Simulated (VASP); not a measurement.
# W (Im-3m) in VASP: notebook, part 2 of 2

VASP 6.6.1. The steps go on from the part before.

### 4 Single point, PBE (17.10 Å³/atom)

This run uses another cell than the first one, of 17.10 Å³/atom.

Contents of INCAR:

```
ALGO = Normal ; EDIFF = 1E-6
ENCUT = 500 ; GGA = PE
GGA_COMPAT = False ; ISIF = 2
ISMEAR = 0 ; LASPH = True
LCHARG = True ; LELF = True
LREAL = False ; LVHAR = True
LWAVE = False ; NBANDS = 13
NELM = 120 ; PREC = Accurate
SIGMA = 0.1
```

Contents of KPOINTS:

```
k-points
0
Gamma
  18 18 18
```

Contents of POSCAR:

```
W
1.0
   -1.6229968631      1.6229968631      1.6229968631
    1.6229968631     -1.6229968631      1.6229968631
    1.6229968631      1.6229968631     -1.6229968631
W
1
Direct
    0.0000000000      0.0000000000      0.0000000000
```

Potentials or basis: VASP PAW PBE potentials, release 64 (W_sv).

On the command line:

```console
$ cat potpaw_PBE.64/W_sv/POTCAR > POTCAR
$ mpirun -np 1 vasp_std > vasp.out
```

OUTCAR:

```text
EDIFF = 1E-6
   ENCUT = 500
   GGA = PE
   ISIF = 2
   ISMEAR = 0
   LASPH = True
   LREAL = False
   NELM = 120
   PREC = Accurate

 ion  position               nearest neighbor table
   1  0.000  0.000  0.000-

  LATTYP: Found a body centered cubic cell.
 ALAT       =     3.2459937262

  Lattice vectors:

 A1 = (  -1.6229968631,   1.6229968631,   1.6229968631)
 A2 = (   1.6229968631,  -1.6229968631,   1.6229968631)
 A3 = (   1.6229968631,   1.6229968631,  -1.6229968631)

Analysis of symmetry for initial positions (statically):
=====================================================================
 Subroutine PRICEL returns:
 Original cell was already a primitive cell.

 Routine SETGRP: Setting up the symmetry group for a
 body centered cubic supercell.

 Subroutine GETGRP returns: Found 48 space group operations
 (whereof 48 operations were pure point group operations)
 out of a pool of 48 trial point group operations.

The static configuration has the point symmetry O_h .

Analysis of symmetry for dynamics (positions and initial velocities):
=====================================================================
 Subroutine PRICEL returns:
 Original cell was already a primitive cell.

 Routine SETGRP: Setting up the symmetry group for a
 body centered cubic supercell.

 Subroutine GETGRP returns: Found 48 space group operations
 (whereof 48 operations were pure point group operations)
 out of a pool of 48 trial point group operations.

The dynamic configuration has the point symmetry O_h .

 Subroutine INISYM returns: Found 48 space group operations
 (whereof 48 operations are pure point group operations),
 and found     1 'primitive' translations

----------------------------------------------------------------------------------------

                                     Primitive cell
[... 114 lines left out ...]
   GGA     = PE    functional components
   LHFCALC =     F    Hartree Fock is set to
   AEXX    =    0.0000 exact exchange contribution
   IVDW    =     0    specifies the selected vdW correction
   LEPSILON=     F    determine dielectric tensor
   LRPA    =     F    only Hartree local field effects (RPA)
 non-spin polarized calculation
 Gauss-broadening in eV      SIGMA  =   0.10
  energy-cutoff  :      500.00
  volume of cell :       17.10
 maximum number of plane-waves:       466
 NGX is ok and might be reduce to    24

 number of electron      13.9999998 magnetization

 Free energy of the ion-electron system (eV)
  ---------------------------------------------------
  ext. energy  EPLUGINS =         0.00000000
  ---------------------------------------------------
  free energy    TOTEN  =       -12.90429023 eV

  energy without entropy =      -12.90018974  energy(sigma->0) =      -12.90223999

 E-fermi :  10.3727     XC(G=0): -13.2156

 val. band max:       10.3714778367   @ k =  -0.2778   0.3333   0.2222
 cond. band min:      10.3919108071   @ k =   0.5000   0.5000   0.2222
 fundamental gap:      0.0204329703
 Fermi energy:        10.3726850117

 k-point     1 :       0.0000    0.0000    0.0000
  band No.  band energies     occupation
      1     -63.9097      2.00000
      2     -27.5700      2.00000
      3     -27.5700      2.00000
      4     -27.5700      2.00000
      5       1.1650      2.00000
      6       9.2683      2.00000
      7       9.2683      2.00000
      8       9.2683      2.00000
      9      12.4597      0.00000
     10      12.4597      0.00000
     11      24.7145      0.00000
     12      24.7145      0.00000
     13      24.7145      0.00000
[... 354 lines left out ...]
  band No.  band energies     occupation
      1     -63.8144      2.00000
      2     -28.5068      2.00000
      3     -27.9251      2.00000
      4     -27.6176      2.00000
      5       4.9674      2.00000
      6       7.2900      2.00000
      7       9.7018      2.00000
      8      12.2159      0.00000
      9      13.3954      0.00000
     10      16.1568      0.00000
     11      20.2432      0.00000
     12      22.5609      0.00000
     13      26.0946      0.00000

 [... further k-points ...]

------------------------ aborting loop because EDIFF is reached ----------------------------------------

  FORCE on cell =-STRESS in cart. coord.  units (eV):
  Direction    XX          YY          ZZ          XY          YZ          ZX
  --------------------------------------------------------------------------------------
  -------------------------------------------------------------------------------------
  Total       -1.6354083     -1.6354083     -1.6354083      0.0000000      0.0000000     -0.0000000
  in kB     -153.2229201   -153.2229201   -153.2229201      0.0000000      0.0000000     -0.0000000
  external PRESSURE =    -153.2229201 kB  Pullay stress =       0.0000000 kB

 VOLUME and BASIS-vectors are now :
 -----------------------------------------------------------------------------
  energy-cutoff  :      500.00
  volume of cell :       17.10
      direct lattice vectors                 reciprocal lattice vectors
    -1.622996863  1.622996863  1.622996863     0.000000000  0.308072068  0.308072068
     1.622996863 -1.622996863  1.622996863     0.308072068  0.000000000  0.308072068
     1.622996863  1.622996863 -1.622996863     0.308072068  0.308072068  0.000000000

 POSITION                                       TOTAL-FORCE (eV/Angst)
 -----------------------------------------------------------------------------------
      0.00000      0.00000      0.00000        -0.000000      0.000000     -0.000000
 -----------------------------------------------------------------------------------
    total drift:                               -0.000000      0.000000      0.000000

  FREE ENERGIE OF THE ION-ELECTRON SYSTEM (eV)
  ---------------------------------------------------
  free  energy   TOTEN  =       -12.9042902273 eV

  energy  without entropy=      -12.9001897435  energy(sigma->0) =      -12.90223999
```

It took 27 s on 1 thread of Intel Xeon 8481C, shared host; peak memory 0.17 GiB.

Results:

```yaml
Free_energy: -12.9043 eV
Pressure: -15.3 GPa
Band_gap_on_the_k_mesh: zero (bands 7 and 8 overlap by 5.75 eV)
```

Caveat: the cell stands under tension; spin-orbit coupling is left out, which moves the levels of the heavy elements.

### 5 Overview

| task | cell | smearing | gap on the mesh (eV) | pressure (GPa) |
| --- | --- | --- | --- | --- |
| single point | a = 2.757 Å, angles 109.5°, 1 atom | fermi-dirac 0.15 eV | none | 0.5 |
| relaxation of cell and atoms | relaxed from a = 2.757 Å, angles 109.5°, 1 atom | fermi-dirac 0.15 eV | none | 0.0 |
| single point | a = 2.811 Å, angles 109.5°, 1 atom | gaussian 0.1 eV | none | -15.3 |

Alike in all rows: level PBE; potentials or basis VASP PAW PBE potentials, release 64 (W_sv); no spin polarisation; k mesh 18 × 18 × 18; cutoff (eV) 500.

Caveats: spin-orbit coupling is left out, which moves the levels of the heavy elements; the cell stands under tension (at least some runs).

Total energies depend on the potentials used, so only differences within one code and one set of settings carry meaning.

The gap in the log of VASP goes by the Fermi energy; the results here count the filled bands.